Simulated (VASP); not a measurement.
# P in VASP: further runs

P is run at these levels: PBE+D3(BJ); tasks: single point.

Everything below comes from runs of VASP 6.6.1. Logs are shortened: lines on timing, memory, paths and dates and some standing lists are left out, and cuts for length are marked.

### 1 The cell of the first run

The cell holds a slab with vacuum, 8 atoms: a = 3.307 Å, b = 4.324 Å, c = 40.532 Å, α = 90.00°, β = 90.00°, γ = 90.00°.

### 2 Single point, PBE+D3(BJ) (a layer taken out of the bulk)

INCAR reads:

```
SYSTEM = P
ALGO = Normal
DIPOL = 0.5 0.5 0.500
EDIFF = 1E-7
ENCUT = 520
GGA = PE
IDIPOL = 3
ISIF = 2
ISMEAR = 0
IVDW = 12
LASPH = .True.
LCHARG = .True.
LDIPOL = .True.
LELF = .True.
LREAL = .False.
LVACPOTAV = .True.
LVHAR = .True.
LWAVE = .False.
NBANDS = 30
NELM = 100
PREC = Accurate
SIGMA = 0.01
```

KPOINTS reads:

```
k-points
0
Gamma
  10 8 1
  0 0 0
```

POSCAR reads:

```
P
1.0
    3.3068532049      0.0000000000      0.0000000000
    0.0000000000      4.3241727665      0.0000000000
    0.0000000000      0.0000000000     40.5322294432
P
8
Direct
    0.0000000000      0.5784588829      0.4107252123
    0.5000000000      0.9215411171      0.4107252123
    0.5000000000      0.0777945580      0.4635943142
    0.0000000000      0.4222054420      0.4635943142
    0.5000000000      0.5777945580      0.5364056858
    0.0000000000      0.9222054420      0.5364056858
    0.0000000000      0.0784588829      0.5892747877
    0.5000000000      0.4215411171      0.5892747877
```

Potentials or basis: VASP PAW PBE potentials, release 64 (P).

Command:

```bash
$ cat potpaw_PBE.64/P/POTCAR > POTCAR
$ mpirun -np 1 vasp_std > vasp.out
```

OUTCAR:

```text
SYSTEM = P
   EDIFF = 1E-7
   ENCUT = 520
   GGA = PE
   ISIF = 2
   ISMEAR = 0
   IVDW = 12
   LASPH = .True.
   LREAL = .False.
   NELM = 100
   PREC = Accurate
 IVDW          = 12

 ion  position               nearest neighbor table
   1  0.000  0.578  0.411-   2 2.22   2 2.22   4 2.25
   2  0.500  0.922  0.411-   1 2.22   1 2.22   3 2.25
   3  0.500  0.078  0.464-   4 2.23   4 2.23   2 2.25
   4  0.000  0.422  0.464-   3 2.23   3 2.23   1 2.25
   5  0.500  0.578  0.536-   6 2.23   6 2.23   8 2.25
   6  0.000  0.922  0.536-   5 2.23   5 2.23   7 2.25
   7  0.000  0.078  0.589-   8 2.22   8 2.22   6 2.25
   8  0.500  0.422  0.589-   7 2.22   7 2.22   5 2.25

  LATTYP: Found a simple orthorhombic cell.
 ALAT       =     3.3068532049
 B/A-ratio  =     1.3076397707
 C/A-ratio  =    12.2570392248

  Lattice vectors:

 A1 = (   3.3068532049,   0.0000000000,   0.0000000000)
 A2 = (   0.0000000000,   4.3241727665,   0.0000000000)
 A3 = (   0.0000000000,   0.0000000000,  40.5322294432)

Analysis of symmetry for initial positions (statically):
=====================================================================
 Subroutine PRICEL returns:
 Original cell was already a primitive cell.

 Routine SETGRP: Setting up the symmetry group for a
 simple orthorhombic supercell.

 Subroutine GETGRP returns: Found  8 space group operations
 (whereof  2 operations were pure point group operations)
 out of a pool of  8 trial point group operations.

The static configuration has the point symmetry C_1h.
 The point group associated with its full space group is D_2h.

Analysis of symmetry for dynamics (positions and initial velocities):
=====================================================================
 Subroutine PRICEL returns:
 Original cell was already a primitive cell.

 Routine SETGRP: Setting up the symmetry group for a
 simple orthorhombic supercell.

 Subroutine GETGRP returns: Found  8 space group operations
 (whereof  2 operations were pure point group operations)
 out of a pool of  8 trial point group operations.

The dynamic configuration has the point symmetry C_1h.
 The point group associated with its full space group is D_2h.

 Subroutine INISYM returns: Found  8 space group operations
 (whereof  2 operations are pure point group operations),
 and found     1 'primitive' translations

----------------------------------------------------------------------------------------

                                     Primitive cell

  volume of cell :     579.5867

  direct lattice vectors                    reciprocal lattice vectors
     3.306853205  0.000000000  0.000000000     0.302402295  0.000000000  0.000000000
     0.000000000  4.324172767  0.000000000     0.000000000  0.231258105  0.000000000
     0.000000000  0.000000000 40.532229443     0.000000000  0.000000000  0.024671725

  length of vectors
     3.306853205  4.324172767 40.532229443     0.302402295  0.231258105  0.024671725

  position of ions in fractional coordinates (direct lattice)
     0.000000000  0.578458883  0.410725212
     0.500000000  0.921541117  0.410725212
     0.500000000  0.077794558  0.463594314
     0.000000000  0.422205442  0.463594314
     0.500000000  0.577794558  0.536405686
     0.000000000  0.922205442  0.536405686
     0.000000000  0.078458883  0.589274788
     0.500000000  0.421541117  0.589274788

  ion indices of the primitive-cell ions
   primitive index   ion index
                 1           1
                 2           2
                 3           3
                 4           4
                 5           5
                 6           6
                 7           7
                 8           8

----------------------------------------------------------------------------------------

 KPOINTS: k-points

Automatic generation of k-mesh.
 Grid dimensions read from file:
 generate k-points for:   10    8    1

 Generating k-lattice:

  Cartesian coordinates                     Fractional coordinates (reciprocal lattice)
     0.030240230  0.000000000  0.000000000     0.100000000  0.000000000  0.000000000
     0.000000000  0.028907263  0.000000000     0.000000000  0.125000000  0.000000000
     0.000000000  0.000000000  0.024671725     0.000000000  0.000000000  1.000000000

  Length of vectors
     0.030240230  0.028907263  0.024671725

  Shift w.r.t. Gamma in fractional coordinates (k-lattice)
     0.000000000  0.000000000  0.000000000

 Subroutine IBZKPT returns following result:
 ===========================================

 Found     30 irreducible k-points:

 Following reciprocal coordinates:
            Coordinates               Weight
  0.000000  0.000000  0.000000      1.000000
  0.100000  0.000000  0.000000      2.000000
  0.200000  0.000000  0.000000      2.000000
  0.300000  0.000000  0.000000      2.000000
  0.400000  0.000000  0.000000      2.000000
  0.500000  0.000000  0.000000      1.000000
[... 16 lines left out ...]
  0.400000  0.375000  0.000000      4.000000
  0.500000  0.375000  0.000000      2.000000
 [... further k-points ...]
   k-points           NKPTS =     30   k-points in BZ     NKDIM =     30   number of bands    NBANDS=     30
   number of dos      NEDOS =    301   number of ions     NIONS =      8
   total plane-waves  NPLWV = 286720
   dimension x,y,z NGX =    28 NGY =   32 NGZ =  320
   dimension x,y,z NGXF=    56 NGYF=   64 NGZF=  640
   ions per type =               8
   NGX,Y,Z   is equivalent  to a cutoff of  14.08, 12.30, 13.13 a.u.
   NGXF,Y,Z  is equivalent  to a cutoff of  28.15, 24.61, 26.25 a.u.
 SYSTEM =  P
   PREC   = accura    normal or accurate (medium, high low for compatibility)
   ISTART =      0    job   : 0-new  1-cont  2-samecut
   ICHARG =      2    charge: 1-file 2-atom 10-const
   ISPIN  =      1    spin polarized calculation?
   LNONCOLLINEAR =      F non collinear calculations
   LSORBIT =      F    spin-orbit coupling
   LASPH  =      T    aspherical Exc in radial PAW
   ENCUT  =  520.0 eV  38.22 Ry    6.18 a.u.   6.15  8.04 75.36*2*pi/ulx,y,z
   NELM   =    100;   NELMIN=  2; NELMDL= -5     # of ELM steps
   EDIFF  = 0.1E-06   stopping-criterion for ELM
   LREAL  =      F    real-space projection
   EDIFFG = 0.1E-05   stopping-criterion for IOM
   NSW    =      0    number of steps for IOM
   IBRION =     -1    ionic relax: 0-MD 1-quasi-New 2-CG
   NFREE  =      0    steps in history (QN), initial steepest desc. (CG)
   ISIF   =      2    stress and relaxation
   ISYM   =      2    0-nonsym 1-usesym 2-fastsym
   POTIM  = 0.5000    time-step for ionic-motion
   TEBEG  =    0.0;   TEEND  =   0.0 temperature during run
   PSTRESS=    0.0 pullay stress
   NELECT =      40.0000    total number of electrons
   NUPDOWN=      -1.0000    fix difference up-down
   EMIN   =  10.00;   EMAX   =-10.00  energy-range for DOS
   EFERMI =   0.00;   METHOD = LEGACY
   ISMEAR =     0;   SIGMA  =   0.01  broadening in eV -4-tet -1-fermi 0-gaus
   EFERMI_NEDOS =   21; number of points for ismear=-14 and -15
   IALGO  =     38    algorithm
   IMIX   =      4    mixing-type and parameters
     AMIX     =   0.40;   BMIX     =  1.00
     AMIX_MAG =   1.60;   BMIX_MAG =  1.00
  volume/ion in A,a.u.               =      72.45       488.91
  Fermi-wavevector in a.u.,A,eV,Ry     =   0.671514  1.268978  6.135297  0.450932
  Thomas-Fermi vector in A             =   1.747357
   LORBIT       =      0    0 simple, 1 ext, 2 COOP (PROOUT), +10 PAW based schemes
   GGA     = PE    functional components
   LHFCALC =     F    Hartree Fock is set to
   AEXX    =    0.0000 exact exchange contribution
   IVDW    =    12    specifies the selected vdW correction
   LEPSILON=     F    determine dielectric tensor
   LRPA    =     F    only Hartree local field effects (RPA)
 non-spin polarized calculation
 Gauss-broadening in eV      SIGMA  =   0.01
  energy-cutoff  :      520.00
  volume of cell :      579.59
 maximum number of plane-waves:     15688
 NGX is ok and might be reduce to    28

 dipolmoment           0.000000      0.000000     -0.000000 electrons x Angstroem

 number of electron      39.9999992 magnetization

 dipolmoment           0.000000      0.000000      0.000000 electrons x Angstroem

 Free energy of the ion-electron system (eV)
  ---------------------------------------------------
  ext. energy  EPLUGINS =         0.00000000
  ---------------------------------------------------
  free energy    TOTEN  =       -42.85045105 eV

  energy without entropy =      -42.85045105  energy(sigma->0) =      -42.85045105

 E-fermi :  -1.4549     XC(G=0):  -2.8367

 val. band max:       -1.5204983924   @ k =   0.0000   0.0000   0.0000
 cond. band min:      -1.3956238757   @ k =   0.0000   0.0000   0.0000
 fundamental gap:      0.1248745167
 Fermi energy:        -1.4548753620

 k-point     1 :       0.0000    0.0000    0.0000
  band No.  band energies     occupation
      1     -17.3438      2.00000
      2     -17.1750      2.00000
      3     -14.7843      2.00000
      4     -14.3953      2.00000
      5     -10.9299      2.00000
      6     -10.8344      2.00000
[... 22 lines left out ...]
     29       2.1970      0.00000
     30       2.4722      0.00000

 k-point     2 :       0.1000    0.0000    0.0000
  band No.  band energies     occupation
      1     -17.2239      2.00000
      2     -17.0560      2.00000
      3     -14.6601      2.00000
      4     -14.2719      2.00000
      5     -11.0145      2.00000
      6     -10.9393      2.00000
[... 22 lines left out ...]
     29       2.3398      0.00000
     30       2.6025      0.00000

 k-point     3 :       0.2000    0.0000    0.0000
  band No.  band energies     occupation
      1     -16.8665      2.00000
      2     -16.7011      2.00000
      3     -14.2887      2.00000
      4     -13.9029      2.00000
      5     -11.3787      2.00000
      6     -11.3669      2.00000
[... 22 lines left out ...]
     29       2.4291      0.00000
     30       2.5226      0.00000

 k-point     4 :       0.3000    0.0000    0.0000
  band No.  band energies     occupation
      1     -16.2783      2.00000
      2     -16.1177      2.00000
      3     -13.6734      2.00000
      4     -13.2920      2.00000
      5     -12.2356      2.00000
      6     -12.1712      2.00000
[... 22 lines left out ...]
     29       1.7172      0.00000
     30       2.1731      0.00000

 k-point     5 :       0.4000    0.0000    0.0000
  band No.  band energies     occupation
      1     -15.4733      2.00000
      2     -15.3208      2.00000
      3     -13.3564      2.00000
      4     -13.2434      2.00000
      5     -12.8207      2.00000
      6     -12.4467      2.00000
[... 22 lines left out ...]
     29       0.8871      0.00000
     30       1.0226      0.00000
[... 526 lines left out ...]
     29       2.5514      0.00000
     30       2.8160      0.00000

 k-point    22 :       0.3000    0.3750    0.0000
  band No.  band energies     occupation
      1     -15.5220      2.00000
      2     -15.3993      2.00000
      3     -14.4140      2.00000
      4     -14.4128      2.00000
      5     -11.4601      2.00000
      6     -11.1690      2.00000
[... 22 lines left out ...]
     29       3.1609      0.00000
     30       3.2692      0.00000

 k-point    23 :       0.4000    0.3750    0.0000
  band No.  band energies     occupation
      1     -14.7916      2.00000
      2     -14.6821      2.00000
      3     -13.8934      2.00000
      4     -13.8916      2.00000
      5     -11.9670      2.00000
      6     -11.7596      2.00000
[... 22 lines left out ...]
     29       2.8119      0.00000
     30       3.1528      0.00000

 k-point    24 :       0.5000    0.3750    0.0000
  band No.  band energies     occupation
      1     -14.0459      2.00000
      2     -14.0459      2.00000
      3     -13.9776      2.00000
      4     -13.9776      2.00000
      5     -11.8336      2.00000
      6     -11.8336      2.00000
[... 22 lines left out ...]
     29       3.3540      0.00000
     30       3.3540      0.00000

 [... further k-points ...]

------------------------ aborting loop because EDIFF is reached ----------------------------------------

 vacuum level on the upper side and lower side of the slab       (xc-potential included)        -0.086        -0.086

 Edisp (eV)   -2.52548

 E8    (eV) :    -0.9913

  FORCE on cell =-STRESS in cart. coord.  units (eV):
  Direction    XX          YY          ZZ          XY          YZ          ZX
  --------------------------------------------------------------------------------------
  -------------------------------------------------------------------------------------
  Total      -0.33097    -0.31724    -0.35412     0.00000     0.00000     0.00000
  in kB      -0.91492    -0.87696    -0.97890     0.00000     0.00000     0.00000
  external pressure =       -0.92 kB  Pullay stress =        0.00 kB

 VOLUME and BASIS-vectors are now :
 -----------------------------------------------------------------------------
  energy-cutoff  :      520.00
  volume of cell :      579.59
      direct lattice vectors                 reciprocal lattice vectors
     3.306853205  0.000000000  0.000000000     0.302402295  0.000000000  0.000000000
     0.000000000  4.324172767  0.000000000     0.000000000  0.231258105  0.000000000
     0.000000000  0.000000000 40.532229443     0.000000000  0.000000000  0.024671725

 POSITION                                       TOTAL-FORCE (eV/Angst)
 -----------------------------------------------------------------------------------
      0.00000      2.50136     16.64761        -0.000000      0.037006      0.039624
      1.65343      3.98490     16.64761        -0.000000     -0.037006      0.039624
      1.65343      0.33640     18.79051         0.000000      0.039566     -0.042117
      0.00000      1.82569     18.79051        -0.000000     -0.039566     -0.042117
      1.65343      2.49848     21.74172         0.000000      0.039566      0.042117
      0.00000      3.98778     21.74172        -0.000000     -0.039566      0.042117
      0.00000      0.33927     23.88462        -0.000000      0.037006     -0.039624
      1.65343      1.82282     23.88462         0.000000     -0.037006     -0.039624
 -----------------------------------------------------------------------------------
    total drift:                               -0.000000     -0.000000      0.000000

  FREE ENERGIE OF THE ION-ELECTRON SYSTEM (eV)
  ---------------------------------------------------
  free  energy   TOTEN  =       -45.3759290643 eV

  energy  without entropy=      -45.3759290643  energy(sigma->0) =      -45.37592906

 vacuum level on the upper side and lower side of the slab         2.883         2.883
```

It took 9.9 min on 1 thread of AMD EPYC 9R45 (Zen 5), shared host; peak memory 0.76 GiB.

What came out:

| Quantity | Value |
| --- | --- |
| Free energy | -45.3759 eV |
| Largest force | 0.058 eV/Å |
| Band gap on the k mesh | 0.12 eV |
| Dispersion energy per atom | -0.316 eV |
| Ionisation potential of the upper face | 4.40 eV |

Forces on the atoms (eV/Å):
```
P    0.000  0.037  0.040
P    0.000 -0.037  0.040
P    0.000  0.040 -0.042
P    0.000 -0.040 -0.042
P    0.000  0.040  0.042
P    0.000 -0.040  0.042
P    0.000  0.037 -0.040
P    0.000 -0.037 -0.040
```

Caveat: the cell differs from its parent crystal (a layer taken out of the bulk).

### 3 Single point, PBE+D3(BJ)

INCAR reads:

```
  PREC = Accurate
  ENCUT = 520
  EDIFF = 1E-6
  ISMEAR = 0
  SIGMA = 0.01
  LREAL = F
  LASPH = T
  NELM = 100
  ALGO = Normal
  ISIF = 2
  LWAVE = F
  LCHARG = F
  LDIPOL = T
  IDIPOL = 3
  DIPOL = 0.5 0.5 0.500
  GGA = PE
  IVDW = 12
  NBANDS = 30
```

KPOINTS reads:

```
regular mesh
0
Gamma
  10 8 1
```

POSCAR is that of step 2.

Potentials or basis: VASP PAW PBE potentials, release 64 (P).

Command:

```bash
$ cat potpaw_PBE.64/P/POTCAR > POTCAR
$ mpirun -np 1 vasp_std > vasp.out
```

It took 9.3 min on 1 thread of AMD EPYC 9R45 (Zen 5), shared host; peak memory 0.77 GiB.

Results (log left out):

```yaml
Free_energy: -45.3759 eV
Largest_force: 0.058 eV/Å
Band_gap_on_the_k_mesh: 0.12 eV
Dispersion_energy_per_atom: -0.316 eV
```

Forces on the atoms (eV/Å):
```
P    0.000  0.037  0.040
P    0.000 -0.037  0.040
P    0.000  0.040 -0.042
P    0.000 -0.040 -0.042
P    0.000  0.040  0.042
P    0.000 -0.040  0.042
P    0.000  0.037 -0.040
P    0.000 -0.037 -0.040
```

Levels at points of the mesh, in eV from the valence-band top:
```csv
k point,band 17,band 18,band 19,band 20,band 21,band 22,band 23,band 24
"(0.00, 0.00, 0.00)",-2.28,-2.22,-0.98,0.00,0.12,0.81,0.81,1.12
"(0.50, 0.00, 0.00)",-2.79,-2.79,-2.42,-2.42,0.78,0.78,0.86,0.86
"(0.00, 0.50, 0.00)",-1.45,-1.45,-1.19,-1.19,1.51,1.51,1.57,1.57
"(0.50, 0.50, 0.00)",-2.05,-2.05,-2.05,-2.05,1.96,1.96,1.96,1.96
```
